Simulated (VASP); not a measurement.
# LiGa3 (Pm-3m) in VASP: notebook

The runs below take LiGa3 through single point, with LDA.

Program: VASP 6.6.1. These are calculated values, not measurements. Logs are shortened: lines on timing, memory, paths and dates and some standing lists are left out, and cuts for length are marked.

### 1 The cell of the first run

Symmetry: Pm-3m, No. 221, cubic system. The conventional cell has a = 3.682 Å, b = 3.682 Å, c = 3.682 Å, α = 90.00°, β = 90.00°, γ = 90.00°. Li (site symmetry m-3m) has 12 Ga at 2.60 Å within 3.4 Å. Within 3.4 Å of Ga (site symmetry 4/mmm) lie 4 Li at 2.60 Å and 8 Ga at 2.60 Å.

### 2 Single point, LDA

Contents of INCAR:

```
PREC     = Accurate       # precision mode
ENCUT    = 750            # plane-wave cutoff, eV
EDIFF    = 1E-6           # SCF threshold, eV
ISMEAR   = 0              # smearing method
SIGMA    = 0.1            # smearing width, eV
LREAL    = False          # projectors in reciprocal space
LASPH    = True           # aspherical terms in the spheres
NELM     = 120            # most SCF steps
ALGO     = Normal         # electronic algorithm
ISIF     = 2              # what is computed and relaxed
LWAVE    = False          # write WAVECAR
LCHARG   = True           # write CHGCAR
GGA      = CA             # functional
LELF     = True           # ELF
LVHAR    = True         
NBANDS   = 29             # bands
GGA_COMPAT= False
```

Contents of KPOINTS:

```
regular mesh
0
Gamma
  6 6 6
```

Contents of POSCAR:

```
LiGa3
1.0
    3.6819479333      0.0000000000      0.0000000000
    0.0000000000      3.6819479333      0.0000000000
    0.0000000000      0.0000000000      3.6819479333
Li Ga
1 3
Direct
    0.0000000000      0.0000000000      0.0000000000
    0.0000000000      0.5000000000      0.5000000000
    0.5000000000      0.0000000000      0.5000000000
    0.5000000000      0.5000000000      0.0000000000
```

Potentials or basis: VASP PAW LDA potentials, release 64 (Li_sv, Ga_d).

On the command line:

```
$ cat potpaw_LDA.64/Li_sv/POTCAR potpaw_LDA.64/Ga_d/POTCAR > POTCAR
$ mpirun -np 1 vasp_std > vasp.out
```

OUTCAR:

```text
PREC = Accurate
   ENCUT = 750
   EDIFF = 1E-6
   ISMEAR = 0
   LREAL = False
   LASPH = True
   NELM = 120
   ISIF = 2
   GGA = CA

 ion  position               nearest neighbor table
   1  0.000  0.000  0.000-   2 2.60   3 2.60   4 2.60   2 2.60   3 2.60   2 2.60   4 2.60   2 2.60
                             3 2.60   4 2.60   3 2.60   4 2.60
   2  0.000  0.500  0.500-   1 2.60   3 2.60   4 2.60   1 2.60   4 2.60   1 2.60   3 2.60   1 2.60
                             3 2.60   4 2.60   4 2.60   3 2.60
   3  0.500  0.000  0.500-   1 2.60   2 2.60   4 2.60   1 2.60   4 2.60   2 2.60   4 2.60   4 2.60
                             1 2.60   2 2.60   1 2.60   2 2.60
   4  0.500  0.500  0.000-   1 2.60   2 2.60   3 2.60   2 2.60   3 2.60   1 2.60   3 2.60   3 2.60
                             1 2.60   2 2.60   2 2.60   1 2.60

  LATTYP: Found a simple cubic cell.
 ALAT       =     3.6819479333

  Lattice vectors:

 A1 = (   3.6819479333,   0.0000000000,   0.0000000000)
 A2 = (   0.0000000000,   3.6819479333,   0.0000000000)
 A3 = (   0.0000000000,   0.0000000000,   3.6819479333)

Analysis of symmetry for initial positions (statically):
=====================================================================
 Subroutine PRICEL returns:
 Original cell was already a primitive cell.

 Routine SETGRP: Setting up the symmetry group for a
 simple cubic supercell.

 Subroutine GETGRP returns: Found 48 space group operations
 (whereof 48 operations were pure point group operations)
 out of a pool of 48 trial point group operations.

The static configuration has the point symmetry O_h .

Analysis of symmetry for dynamics (positions and initial velocities):
=====================================================================
 Subroutine PRICEL returns:
 Original cell was already a primitive cell.

 Routine SETGRP: Setting up the symmetry group for a
 simple cubic supercell.

 Subroutine GETGRP returns: Found 48 space group operations
 (whereof 48 operations were pure point group operations)
 out of a pool of 48 trial point group operations.

The dynamic configuration has the point symmetry O_h .

 Subroutine INISYM returns: Found 48 space group operations
 (whereof 48 operations are pure point group operations),
 and found     1 'primitive' translations

----------------------------------------------------------------------------------------

                                     Primitive cell

  volume of cell :      49.9152

  direct lattice vectors                    reciprocal lattice vectors
     3.681947933  0.000000000  0.000000000     0.271595367  0.000000000  0.000000000
     0.000000000  3.681947933  0.000000000     0.000000000  0.271595367  0.000000000
     0.000000000  0.000000000  3.681947933     0.000000000  0.000000000  0.271595367

  length of vectors
     3.681947933  3.681947933  3.681947933     0.271595367  0.271595367  0.271595367

  position of ions in fractional coordinates (direct lattice)
     0.000000000  0.000000000  0.000000000
     0.000000000  0.500000000  0.500000000
     0.500000000  0.000000000  0.500000000
     0.500000000  0.500000000  0.000000000

  ion indices of the primitive-cell ions
   primitive index   ion index
                 1           1
                 2           2
                 3           3
                 4           4

----------------------------------------------------------------------------------------

 KPOINTS: regular mesh

Automatic generation of k-mesh.
 Grid dimensions read from file:
 generate k-points for:    6    6    6

 Generating k-lattice:

  Cartesian coordinates                     Fractional coordinates (reciprocal lattice)
     0.045265894  0.000000000  0.000000000     0.166666667  0.000000000  0.000000000
     0.000000000  0.045265894  0.000000000     0.000000000  0.166666667  0.000000000
     0.000000000  0.000000000  0.045265894     0.000000000  0.000000000  0.166666667

  Length of vectors
     0.045265894  0.045265894  0.045265894

  Shift w.r.t. Gamma in fractional coordinates (k-lattice)
     0.000000000  0.000000000  0.000000000

 Subroutine IBZKPT returns following result:
 ===========================================

 Found     20 irreducible k-points:

 Following reciprocal coordinates:
            Coordinates               Weight
  0.000000  0.000000  0.000000      1.000000
  0.166667  0.000000  0.000000      6.000000
  0.333333  0.000000  0.000000      6.000000
  0.500000  0.000000  0.000000      3.000000
  0.166667  0.166667  0.000000     12.000000
  0.333333  0.166667  0.000000     24.000000
[... 12 lines left out ...]
  0.500000  0.500000  0.333333      6.000000
  0.500000  0.500000  0.500000      1.000000
   k-points           NKPTS =     20   k-points in BZ     NKDIM =     20   number of bands    NBANDS=     29
   number of dos      NEDOS =    301   number of ions     NIONS =      4
   total plane-waves  NPLWV =  46656
   dimension x,y,z NGX =    36 NGY =   36 NGZ =   36
   dimension x,y,z NGXF=    72 NGYF=   72 NGZF=   72
   ions per type =               1   3
   NGX,Y,Z   is equivalent  to a cutoff of  16.25, 16.25, 16.25 a.u.
   NGXF,Y,Z  is equivalent  to a cutoff of  32.51, 32.51, 32.51 a.u.
 SYSTEM =  unknown system
   PREC   = accura    normal or accurate (medium, high low for compatibility)
   ISTART =      0    job   : 0-new  1-cont  2-samecut
   ICHARG =      2    charge: 1-file 2-atom 10-const
   ISPIN  =      1    spin polarized calculation?
   LNONCOLLINEAR =      F non collinear calculations
   LSORBIT =      F    spin-orbit coupling
   LASPH  =      T    aspherical Exc in radial PAW
   ENCUT  =  750.0 eV  55.12 Ry    7.42 a.u.   8.22  8.22  8.22*2*pi/ulx,y,z
   NELM   =    120;   NELMIN=  2; NELMDL= -5     # of ELM steps
   EDIFF  = 0.1E-05   stopping-criterion for ELM
   LREAL  =      F    real-space projection
   EDIFFG = 0.1E-04   stopping-criterion for IOM
   NSW    =      0    number of steps for IOM
   IBRION =     -1    ionic relax: 0-MD 1-quasi-New 2-CG
   NFREE  =      0    steps in history (QN), initial steepest desc. (CG)
   ISIF   =      2    stress and relaxation
   ISYM   =      2    0-nonsym 1-usesym 2-fastsym
   POTIM  = 0.5000    time-step for ionic-motion
   TEBEG  =    0.0;   TEEND  =   0.0 temperature during run
   PSTRESS=    0.0 pullay stress
   NELECT =      42.0000    total number of electrons
   NUPDOWN=      -1.0000    fix difference up-down
   EMIN   =  10.00;   EMAX   =-10.00  energy-range for DOS
   EFERMI =   0.00;   METHOD = LEGACY
   ISMEAR =     0;   SIGMA  =   0.10  broadening in eV -4-tet -1-fermi 0-gaus
   EFERMI_NEDOS =   21; number of points for ismear=-14 and -15
   IALGO  =     38    algorithm
   IMIX   =      4    mixing-type and parameters
     AMIX     =   0.40;   BMIX     =  1.00
     AMIX_MAG =   1.60;   BMIX_MAG =  1.00
  volume/ion in A,a.u.               =      12.48        84.21
  Fermi-wavevector in a.u.,A,eV,Ry     =   1.545540  2.920647 32.500159  2.388694
  Thomas-Fermi vector in A             =   2.650904
   LORBIT       =      0    0 simple, 1 ext, 2 COOP (PROOUT), +10 PAW based schemes
   GGA     = CA    functional components
   LHFCALC =     F    Hartree Fock is set to
   AEXX    =    0.0000 exact exchange contribution
   IVDW    =     0    specifies the selected vdW correction
   LEPSILON=     F    determine dielectric tensor
   LRPA    =     F    only Hartree local field effects (RPA)
 non-spin polarized calculation
 Gauss-broadening in eV      SIGMA  =   0.10
  energy-cutoff  :      750.00
  volume of cell :       49.92
 maximum number of plane-waves:      2360
 NGX is ok and might be reduce to    36

 number of electron      42.0000012 magnetization

 Free energy of the ion-electron system (eV)
  ---------------------------------------------------
  ext. energy  EPLUGINS =         0.00000000
  ---------------------------------------------------
  free energy    TOTEN  =       -12.97357761 eV

  energy without entropy =      -12.95494916  energy(sigma->0) =      -12.96426339

 E-fermi :   8.1154     XC(G=0): -12.4447

 val. band max:        8.0982061598   @ k =   0.5000   0.3333   0.1667
 cond. band min:       8.1722048980   @ k =   0.5000   0.1667   0.1667
 fundamental gap:      0.0739987381
 Fermi energy:         8.1154049570

 k-point     1 :       0.0000    0.0000    0.0000
  band No.  band energies     occupation
      1     -37.5169      2.00000
      2      -7.9543      2.00000
      3      -7.8372      2.00000
      4      -7.8372      2.00000
      5      -7.8372      2.00000
      6      -7.6259      2.00000
[... 21 lines left out ...]
     28      16.0251      0.00000
     29      16.0251      0.00000

 k-point     2 :       0.1667    0.0000    0.0000
  band No.  band energies     occupation
      1     -37.5166      2.00000
      2      -7.9005      2.00000
      3      -7.8245      2.00000
      4      -7.7894      2.00000
      5      -7.7894      2.00000
      6      -7.6149      2.00000
[... 21 lines left out ...]
     28      16.0532      0.00000
     29      16.0532      0.00000

 k-point     3 :       0.3333    0.0000    0.0000
  band No.  band energies     occupation
      1     -37.5159      2.00000
      2      -7.7972      2.00000
      3      -7.7749      2.00000
      4      -7.6549      2.00000
      5      -7.6549      2.00000
      6      -7.5892      2.00000
[... 21 lines left out ...]
     28      17.0470      0.00000
     29      17.0470      0.00000

 k-point     4 :       0.5000    0.0000    0.0000
  band No.  band energies     occupation
      1     -37.5156      2.00000
      2      -7.7824      2.00000
      3      -7.6990      2.00000
      4      -7.5592      2.00000
      5      -7.5061      2.00000
      6      -7.5061      2.00000
[... 469 lines left out ...]
     28      19.6435      0.00000
     29      20.8516      0.00000

 k-point    19 :       0.5000    0.5000    0.3333
  band No.  band energies     occupation
      1     -37.5136      2.00000
      2      -7.7070      2.00000
      3      -7.7037      2.00000
      4      -7.7037      2.00000
      5      -7.6492      2.00000
      6      -7.5300      2.00000
[... 21 lines left out ...]
     28      21.5474      0.00000
     29      21.8277      0.00000

 k-point    20 :       0.5000    0.5000    0.5000
  band No.  band energies     occupation
      1     -37.5133      2.00000
      2      -7.7391      2.00000
      3      -7.7391      2.00000
      4      -7.7391      2.00000
      5      -7.6790      2.00000
      6      -7.5355      2.00000
[... 21 lines left out ...]
     28      23.0411      0.00000
     29      23.0635      0.00000

------------------------ aborting loop because EDIFF is reached ----------------------------------------

  FORCE on cell =-STRESS in cart. coord.  units (eV):
  Direction    XX          YY          ZZ          XY          YZ          ZX
  --------------------------------------------------------------------------------------
  -------------------------------------------------------------------------------------
  Total        6.3482473      6.3482473      6.3482473      0.0000000      0.0000000     -0.0000000
  in kB      203.7658912    203.7658912    203.7658912      0.0000000      0.0000000     -0.0000000
  external PRESSURE =     203.7658912 kB  Pullay stress =       0.0000000 kB

 VOLUME and BASIS-vectors are now :
 -----------------------------------------------------------------------------
  energy-cutoff  :      750.00
  volume of cell :       49.92
      direct lattice vectors                 reciprocal lattice vectors
     3.681947933  0.000000000  0.000000000     0.271595367  0.000000000  0.000000000
     0.000000000  3.681947933  0.000000000     0.000000000  0.271595367  0.000000000
     0.000000000  0.000000000  3.681947933     0.000000000  0.000000000  0.271595367

 POSITION                                       TOTAL-FORCE (eV/Angst)
 -----------------------------------------------------------------------------------
      0.00000      0.00000      0.00000         0.000000      0.000000      0.000000
      0.00000      1.84097      1.84097         0.000000      0.000000      0.000000
      1.84097      0.00000      1.84097         0.000000      0.000000      0.000000
      1.84097      1.84097      0.00000         0.000000      0.000000      0.000000
 -----------------------------------------------------------------------------------
    total drift:                                0.000000      0.000000      0.000000

  FREE ENERGIE OF THE ION-ELECTRON SYSTEM (eV)
  ---------------------------------------------------
  free  energy   TOTEN  =       -12.9735776086 eV

  energy  without entropy=      -12.9549491628  energy(sigma->0) =      -12.96426339
```

Run time: 38 s. Hardware: 1 thread of Intel Xeon (Emerald Rapids), shared host; peak memory 0.19 GiB.

What came out:

| Quantity | Value |
| --- | --- |
| Free energy | -12.9736 eV |
| Pressure | 20.4 GPa |
| Band gap on the k mesh | zero (bands 21 and 22 overlap by 7.34 eV) |

Caveat: the cell stands under pressure.

### 3 Single point, LDA

This run uses another cell than the first one, of 15.55 Å³/atom.

Contents of INCAR:

```
PREC = Accurate ; ENCUT = 750
EDIFF = 1E-6 ; ISMEAR = 0
SIGMA = 0.1 ; LREAL = F
LASPH = T ; NELM = 120
ALGO = Normal ; ISIF = 2
LWAVE = F ; LCHARG = F
NBANDS = 29 ; GGA_COMPAT = F
```

Contents of KPOINTS:

```
Automatic mesh
0
Gamma
  5 5 5
```

Contents of POSCAR:

```
LiGa3
1.0
    3.9617209157      0.0000000000      0.0000000000
    0.0000000000      3.9617209157      0.0000000000
    0.0000000000      0.0000000000      3.9617209157
Li Ga
1 3
Direct
    0.0000000000      0.0000000000      0.0000000000
    0.5000000000      0.0000000000      0.0000000000
    0.0000000000      0.0000000000      0.5000000000
    0.0000000000      0.5000000000      0.0000000000
```

Potentials or basis: VASP PAW LDA potentials, release 64 (Li_sv, Ga_d).

On the command line:

```
$ cat potpaw_LDA.64/Li_sv/POTCAR potpaw_LDA.64/Ga_d/POTCAR > POTCAR
$ mpirun -np 1 vasp_std > vasp.out
```

It took 17 s on 1 thread of Intel Xeon (Emerald Rapids), shared host; peak memory 0.18 GiB.

It converged, with:

* Free energy: -9.4974 eV
* Pressure: 20.2 GPa
* Band gap on the k mesh: zero (bands 21 and 22 overlap by 3.81 eV)

Levels at points of the mesh, in eV from the Fermi level:
```csv
k point,band 19,band 20,band 21,band 22,band 23,band 24
"(0.00, 0.00, 0.00)",-3.02,-3.02,-1.79,-1.79,4.93,6.23
```

Caveat: the cell stands under pressure.

The gap in the log of VASP goes by the Fermi energy; the results here count the filled bands.